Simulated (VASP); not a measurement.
# K (Fm-3m) in VASP: single point with r2SCAN

Aim: the single point of K with r2SCAN.

Everything below comes from runs of VASP 6.6.1. Logs are shortened: lines on timing, memory, paths and dates and some standing lists are left out, and cuts for length are marked.

## 1. The cell of the first run

The structure is cubic, space group Fm-3m (No. 225). Conventional cell: a = 6.754 Å, b = 6.754 Å, c = 6.754 Å, α = 90.00°, β = 90.00°, γ = 90.00°.

This isn't the form of K at room conditions, which is bcc.

## 2. Single point, r2SCAN

Input file POSCAR:

```
K
1.0
    0.0000000000      3.3767640587      3.3767640587
    3.3767640587      0.0000000000      3.3767640587
    3.3767640587      3.3767640587      0.0000000000
K
1
Direct
    0.0000000000      0.0000000000      0.0000000000
```

Input file INCAR.step1:

```
  ALGO = Normal
  EDIFF = 1E-4
  ENCUT = 520
  GGA = PE
  ISMEAR = -1
  LASPH = T
  LCHARG = F
  LREAL = F
  LWAVE = T
  NBANDS = 10
  NELM = 60
  PREC = Accurate
  SIGMA = 0.05
```

Input file INCAR.step2:

```
  ALGO = Normal
  EDIFF = 1E-6
  ENCUT = 520
  ISIF = 2
  ISMEAR = -1
  ISTART = 1
  LASPH = T
  LCHARG = T
  LELF = T
  LMIXTAU = T
  LREAL = F
  LVHAR = T
  LWAVE = F
  METAGGA = R2SCAN
  NBANDS = 10
  NELM = 60
  PREC = Accurate
  SIGMA = 0.05
```

Input file KPOINTS:

```
k-points
0
Gamma
  18 18 18
```

Potentials or basis: VASP PAW PBE potentials, release 64 (K_sv).

Started as:

```console
$ cat potpaw_PBE.64/K_sv/POTCAR > POTCAR
$ cp INCAR.step1 INCAR
$ mpirun -np 1 vasp_std > vasp.out
$ cp INCAR.step2 INCAR
$ mpirun -np 1 vasp_std > vasp.out
```

OUTCAR:

```text
EDIFF = 1E-6
   ENCUT = 520
   ISIF = 2
   ISMEAR = -1
   ISTART = 1
   LASPH = T
   LREAL = F
   METAGGA = R2SCAN
   NELM = 60
   PREC = Accurate

 ion  position               nearest neighbor table
   1  0.000  0.000  0.000-

  LATTYP: Found a face centered cubic cell.
 ALAT       =     6.7535281174

  Lattice vectors:

 A1 = (   0.0000000000,   3.3767640587,   3.3767640587)
 A2 = (   3.3767640587,   0.0000000000,   3.3767640587)
 A3 = (   3.3767640587,   3.3767640587,   0.0000000000)

Analysis of symmetry for initial positions (statically):
=====================================================================
 Subroutine PRICEL returns:
 Original cell was already a primitive cell.

 Routine SETGRP: Setting up the symmetry group for a
 face centered cubic supercell.

 Subroutine GETGRP returns: Found 48 space group operations
 (whereof 48 operations were pure point group operations)
 out of a pool of 48 trial point group operations.

The static configuration has the point symmetry O_h .

Analysis of symmetry for dynamics (positions and initial velocities):
=====================================================================
 Subroutine PRICEL returns:
 Original cell was already a primitive cell.

 Routine SETGRP: Setting up the symmetry group for a
 face centered cubic supercell.

 Subroutine GETGRP returns: Found 48 space group operations
 (whereof 48 operations were pure point group operations)
 out of a pool of 48 trial point group operations.

The dynamic configuration has the point symmetry O_h .

 Subroutine INISYM returns: Found 48 space group operations
 (whereof 48 operations are pure point group operations),
 and found     1 'primitive' translations

----------------------------------------------------------------------------------------

                                     Primitive cell

  volume of cell :      77.0073

  direct lattice vectors                    reciprocal lattice vectors
     0.000000000  3.376764059  3.376764059    -0.148070754  0.148070754  0.148070754
     3.376764059  0.000000000  3.376764059     0.148070754 -0.148070754  0.148070754
     3.376764059  3.376764059  0.000000000     0.148070754  0.148070754 -0.148070754

  length of vectors
     4.775465529  4.775465529  4.775465529     0.256466069  0.256466069  0.256466069

  position of ions in fractional coordinates (direct lattice)
     0.000000000  0.000000000  0.000000000

  ion indices of the primitive-cell ions
   primitive index   ion index
                 1           1

----------------------------------------------------------------------------------------

 KPOINTS: k-points

Automatic generation of k-mesh.
 Grid dimensions read from file:
 generate k-points for:   18   18   18

 Generating k-lattice:

  Cartesian coordinates                     Fractional coordinates (reciprocal lattice)
    -0.008226153  0.008226153  0.008226153     0.055555556  0.000000000  0.000000000
     0.008226153 -0.008226153  0.008226153     0.000000000  0.055555556  0.000000000
     0.008226153  0.008226153 -0.008226153     0.000000000  0.000000000  0.055555556

  Length of vectors
     0.014248115  0.014248115  0.014248115

  Shift w.r.t. Gamma in fractional coordinates (k-lattice)
     0.000000000  0.000000000  0.000000000

 Subroutine IBZKPT returns following result:
 ===========================================

 Found    195 irreducible k-points:

 Following reciprocal coordinates:
            Coordinates               Weight
  0.000000  0.000000  0.000000      1.000000
  0.055556  0.000000  0.000000      8.000000
  0.111111  0.000000  0.000000      8.000000
  0.166667  0.000000  0.000000      8.000000
  0.222222  0.000000  0.000000      8.000000
  0.277778  0.000000  0.000000      8.000000
[... 16 lines left out ...]
 -0.277778  0.055556  0.000000     24.000000
 -0.222222  0.055556  0.000000     24.000000
 [... further k-points ...]
   k-points           NKPTS =    195   k-points in BZ     NKDIM =    195   number of bands    NBANDS=     10
   number of dos      NEDOS =    301   number of ions     NIONS =      1
   total plane-waves  NPLWV =  46656
   dimension x,y,z NGX =    36 NGY =   36 NGZ =   36
   dimension x,y,z NGXF=    72 NGYF=   72 NGZF=   72
   ions per type =               1
   NGX,Y,Z   is equivalent  to a cutoff of  12.53, 12.53, 12.53 a.u.
   NGXF,Y,Z  is equivalent  to a cutoff of  25.07, 25.07, 25.07 a.u.
 SYSTEM =  unknown system
   PREC   = accura    normal or accurate (medium, high low for compatibility)
   ISTART =      1    job   : 0-new  1-cont  2-samecut
   ICHARG =      0    charge: 1-file 2-atom 10-const
   ISPIN  =      1    spin polarized calculation?
   LNONCOLLINEAR =      F non collinear calculations
   LSORBIT =      F    spin-orbit coupling
   LASPH  =      T    aspherical Exc in radial PAW
   ENCUT  =  520.0 eV  38.22 Ry    6.18 a.u.   8.88  8.88  8.88*2*pi/ulx,y,z
   NELM   =     60;   NELMIN=  2; NELMDL=  0     # of ELM steps
   EDIFF  = 0.1E-05   stopping-criterion for ELM
   LREAL  =      F    real-space projection
   EDIFFG = 0.1E-04   stopping-criterion for IOM
   NSW    =      0    number of steps for IOM
   IBRION =     -1    ionic relax: 0-MD 1-quasi-New 2-CG
   NFREE  =      0    steps in history (QN), initial steepest desc. (CG)
   ISIF   =      2    stress and relaxation
   ISYM   =      2    0-nonsym 1-usesym 2-fastsym
   POTIM  = 0.5000    time-step for ionic-motion
   TEBEG  =    0.0;   TEEND  =   0.0 temperature during run
   PSTRESS=    0.0 pullay stress
   NELECT =       9.0000    total number of electrons
   NUPDOWN=      -1.0000    fix difference up-down
   EMIN   =  10.00;   EMAX   =-10.00  energy-range for DOS
   EFERMI =   0.00;   METHOD = LEGACY
   ISMEAR =    -1;   SIGMA  =   0.05  broadening in eV -4-tet -1-fermi 0-gaus
   EFERMI_NEDOS =   21; number of points for ismear=-14 and -15
   IALGO  =     38    algorithm
   IMIX   =      4    mixing-type and parameters
     AMIX     =   0.40;   BMIX     =  1.00
     AMIX_MAG =   1.60;   BMIX_MAG =  1.00
  volume/ion in A,a.u.               =      77.01       519.67
  Fermi-wavevector in a.u.,A,eV,Ry     =   0.800408  1.512552  8.716621  0.640654
  Thomas-Fermi vector in A             =   1.907698
   LORBIT       =      0    0 simple, 1 ext, 2 COOP (PROOUT), +10 PAW based schemes
   METAGGA = R2SCAN    functional components
   LHFCALC =     F    Hartree Fock is set to
   AEXX    =    0.0000 exact exchange contribution
   IVDW    =     0    specifies the selected vdW correction
   LEPSILON=     F    determine dielectric tensor
   LRPA    =     F    only Hartree local field effects (RPA)
 non-spin polarized calculation
  energy-cutoff  :      520.00
  volume of cell :       77.01
 maximum number of plane-waves:      2098
   NGX = 17   NGY = 17   NGZ = 17

 number of electron       9.0000001 magnetization

 Free energy of the ion-electron system (eV)
  ---------------------------------------------------
  ext. energy  EPLUGINS =         0.00000000
  ---------------------------------------------------
  free energy    TOTEN  =        -6.01436369 eV

  energy without entropy =       -6.00817159  energy(sigma->0) =       -6.01126764

 E-fermi :  -0.1523     XC(G=0):  -5.7951

 val. band max:       -0.1744273904   @ k =   0.5000   0.2222   0.0556
 cond. band min:      -0.1418408233   @ k =   0.4444   0.3889   0.0556
 fundamental gap:      0.0325865671
 Fermi energy:        -0.1523131420

 k-point     1 :       0.0000    0.0000    0.0000
  band No.  band energies     occupation
      1     -33.8446      2.00000
      2     -16.5192      2.00000
      3     -16.5192      2.00000
      4     -16.5192      2.00000
      5      -2.4060      2.00000
      6       4.4469      0.00000
      7       4.4469      0.00000
      8       4.4469      0.00000
      9       5.7643      0.00000
     10       5.7643      0.00000

 k-point     2 :       0.0556    0.0000    0.0000
  band No.  band energies     occupation
      1     -33.8445      2.00000
      2     -16.5210      2.00000
      3     -16.5195      2.00000
      4     -16.5194      2.00000
      5      -2.3686      2.00000
      6       4.3225      0.00000
      7       4.4617      0.00000
      8       4.4617      0.00000
      9       5.7243      0.00000
     10       5.7243      0.00000

 k-point     3 :       0.1111    0.0000    0.0000
  band No.  band energies     occupation
      1     -33.8442      2.00000
      2     -16.5261      2.00000
      3     -16.5201      2.00000
      4     -16.5201      2.00000
      5      -2.2570      2.00000
      6       3.9998      0.00000
      7       4.4985      0.00000
      8       4.4985      0.00000
      9       5.6318      0.00000
     10       5.6318      0.00000

 k-point     4 :       0.1667    0.0000    0.0000
  band No.  band energies     occupation
      1     -33.8438      2.00000
      2     -16.5339      2.00000
      3     -16.5212      2.00000
      4     -16.5212      2.00000
      5      -2.0730      2.00000
      6       3.5612      0.00000
      7       4.5308      0.00000
      8       4.5309      0.00000
      9       5.5533      0.00000
     10       5.5533      0.00000
[... 222 lines left out ...]
 k-point    22 :      -0.3333    0.0556    0.0000
  band No.  band energies     occupation
      1     -33.8420      2.00000
      2     -16.5657      2.00000
      3     -16.5275      2.00000
      4     -16.5251      2.00000
      5      -0.9561      2.00000
      6       1.7930      0.00000
      7       4.1627      0.00000
      8       4.3795      0.00000
      9       5.8260      0.00000
     10       6.1625      0.00000

 k-point    23 :      -0.2778    0.0556    0.0000
  band No.  band energies     occupation
      1     -33.8425      2.00000
      2     -16.5569      2.00000
      3     -16.5263      2.00000
      4     -16.5238      2.00000
      5      -1.3513      2.00000
      6       2.3495      0.00000
      7       4.2427      0.00000
      8       4.4915      0.00000
      9       5.5605      0.00000
     10       5.9412      0.00000

 k-point    24 :      -0.2222    0.0556    0.0000
  band No.  band energies     occupation
      1     -33.8430      2.00000
      2     -16.5471      2.00000
      3     -16.5248      2.00000
      4     -16.5224      2.00000
      5      -1.6892      2.00000
      6       2.8875      0.00000
      7       4.3253      0.00000
      8       4.5929      0.00000
      9       5.3785      0.00000
     10       5.7757      0.00000

 [... further k-points ...]

------------------------ aborting loop because EDIFF is reached ----------------------------------------

  FORCE on cell =-STRESS in cart. coord.  units (eV):
  Direction    XX          YY          ZZ          XY          YZ          ZX
  --------------------------------------------------------------------------------------
  -------------------------------------------------------------------------------------
  Total       -0.0149508     -0.0149508     -0.0149508      0.0000000      0.0000000     -0.0000000
  in kB       -0.3110592     -0.3110592     -0.3110592      0.0000000      0.0000000     -0.0000000
  external PRESSURE =      -0.3110592 kB  Pullay stress =       0.0000000 kB

 VOLUME and BASIS-vectors are now :
 -----------------------------------------------------------------------------
  energy-cutoff  :      520.00
  volume of cell :       77.01
      direct lattice vectors                 reciprocal lattice vectors
     0.000000000  3.376764059  3.376764059    -0.148070754  0.148070754  0.148070754
     3.376764059  0.000000000  3.376764059     0.148070754 -0.148070754  0.148070754
     3.376764059  3.376764059  0.000000000     0.148070754  0.148070754 -0.148070754

 POSITION                                       TOTAL-FORCE (eV/Angst)
 -----------------------------------------------------------------------------------
      0.00000      0.00000      0.00000         0.000000     -0.000000      0.000000
 -----------------------------------------------------------------------------------
    total drift:                               -0.000000     -0.000000     -0.000000

  FREE ENERGIE OF THE ION-ELECTRON SYSTEM (eV)
  ---------------------------------------------------
  free  energy   TOTEN  =        -6.0143636859 eV

  energy  without entropy=       -6.0081715869  energy(sigma->0) =       -6.01126764
```

Run time: 8 min. Hardware: 1 thread of AMD EPYC 7R13 (Zen 3), shared host; peak memory 0.27 GiB.

What came out:

- Free energy: -6.0144 eV
- Pressure: 0.0 GPa
- Band gap on the k mesh: zero (an odd number of electrons rules out a gap without spin polarisation)

Caveat: the PAW data sets were made with another functional, which shifts forces and pressure a little.

The gap in the log of VASP goes by the Fermi energy; the results here count the filled bands.